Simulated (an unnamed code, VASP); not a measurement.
One calculation of N, two programs

```xyz
15
Lattice="-5.6361 5.6361 0.0000 0.0000 5.6361 -5.6361 -5.6361 0.0000 -5.6361" Properties=species:S:1:pos:R:3 pbc="T T T"
N    -5.2997    0.3087   -5.3264
N    -3.1277    5.2997   -8.1454
N    -3.1044    5.2089   -2.6258
N    -8.3165    8.3165   -5.7737
N    -2.4870    2.4870   -0.3310
N    -5.8283    3.1044   -3.2452
N    -0.3087    3.1277   -3.1544
N    -5.9314   10.9514   -5.9736
N    -6.0391    5.4192   -5.9471
N    -8.1431    6.0391   -8.6710
N    -8.1166    5.9314   -3.1387
N    -8.7590    8.7590  -10.9672
N    -5.2089    5.8283   -5.3497
N   -10.9514    8.1166   -8.1587
N    -5.4192    8.1431   -8.0510
```

Change from the starting cell: N vacancy after atom 13 has jumped, atoms relaxed.

Alike in both runs: functional PBE; dispersion D3(BJ); k mesh 4 × 4 × 4; occupations gaussian, width 0.05 eV; no spin polarisation.

The unnamed code relaxed the structure, and its values are those at the end. VASP's run is a single point on that final structure, the one shown.

|  | VASP | unnamed code |
| --- | --- | --- |
| version | VASP 6.6.1 | unnamed code |
| potentials or method | VASP PAW PBE potentials, release 64 (N) | scalar-relativistic, plane waves, PAW |
| plane-wave cutoff (eV) | 520 | 420 |
| valence electrons in the cell | 75 | 75 |

|  | VASP | unnamed code | unnamed code less VASP |
| --- | --- | --- | --- |
| gap on the k mesh at the Fermi level (eV) | none | none | - |
| pressure (GPa) | 1.7 | -0.1 | -1.79 |
| rms of the force components (eV/Å) | 0.968 | 0.006 | -0.9616 |

A gap of «none» marks a metal or a gap that the smearing closes. One of these differences is far larger than is usual between the two programs; its cause wasn't traced. The unnamed code's warnings: stress scf threshold loose.

Noted on VASP's run: the standard files for N, O and F lose accuracy on very short bonds.

How long it took:

|  | unnamed code | VASP |
| --- | --- | --- |
| wall time | 97 s | not given |
| run on | 4 threads | 1 core |
| processor | Arm Neoverse V2 | Intel Xeon Platinum 8259CL (Skylake/Cascade Lake) |
| launch command | `dft run input.yaml --threads 4 --pin off --max-ram 9216MiB --backend cpu --events-out ev --progress --plain --runs-dir out` | `mpirun -np 1 vasp_std > vasp.out` |

Each run was timed once on a shared host, so it is rough. The unnamed code's time covers its whole relaxation, of 14 steps. The unnamed code was a development build. These times show the scale of the cost.
